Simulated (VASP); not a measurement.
Here is a VASP 6.6.1 calculation.

The input INCAR:

```
SYSTEM = FeRu
PREC     = Accurate       ! precision mode
ENCUT    = 520            ! plane-wave cutoff, eV
EDIFF    = 1E-6           ! SCF threshold, eV
ISMEAR   = -1             ! smearing method
SIGMA    = 0.05           ! smearing width, eV
LREAL    = .False.        ! projectors in reciprocal space
LASPH    = .True.         ! aspherical terms in the spheres
NELM     = 60             ! most SCF steps
ALGO     = Normal         ! electronic algorithm
ISIF     = 2              ! what is computed and relaxed
LWAVE    = .False.        ! write WAVECAR
LCHARG   = .True.         ! write CHGCAR
GGA      = CA             ! functional
LELF     = .True.         ! ELF
LVHAR    = .True.       
NBANDS   = 18             ! bands
```

KPOINTS

```
Automatic mesh
0
Gamma
  12 12 7
  0 0 0
```

Contents of POSCAR:

```
FeRu
1.0
    2.3465539571      0.0000000000      0.0000000000
   -1.1732769785      2.0321753382      0.0000000000
    0.0000000000      0.0000000000      3.6139708413
Fe Ru
1 1
Direct
    0.0000000000      0.0000000000      0.5000000000
    0.6666666667      0.3333333333      0.0000000000
```

Potentials or basis: VASP PAW LDA potentials, release 64 (Fe, Ru_pv).

Run with:

```console
$ cat potpaw_LDA.64/Fe/POTCAR potpaw_LDA.64/Ru_pv/POTCAR > POTCAR
$ mpirun -np 1 vasp_std > vasp.out
```

Task: Estimate the pressure.

Result: 197.6 GPa.

Task: Predict the band gap on the k mesh.

Result: Zero (bands 11 and 12 overlap by 3.27 eV).

Stress tensor (GPa, compression positive):
```
194.88   0.00   0.00
  0.00 194.88   0.00
  0.00   0.00 202.96
```

Caveat: the cell stands under pressure; the run has no spin polarisation. Spin polarisation is off, so any magnetic state and its effect on volume and gap are missing.

Timing: the LDA single point behind this (2 atoms in its input) took 41 s of wall time on one MPI rank of Intel Xeon 8259CL. The host was shared with other jobs, which can slow a run.
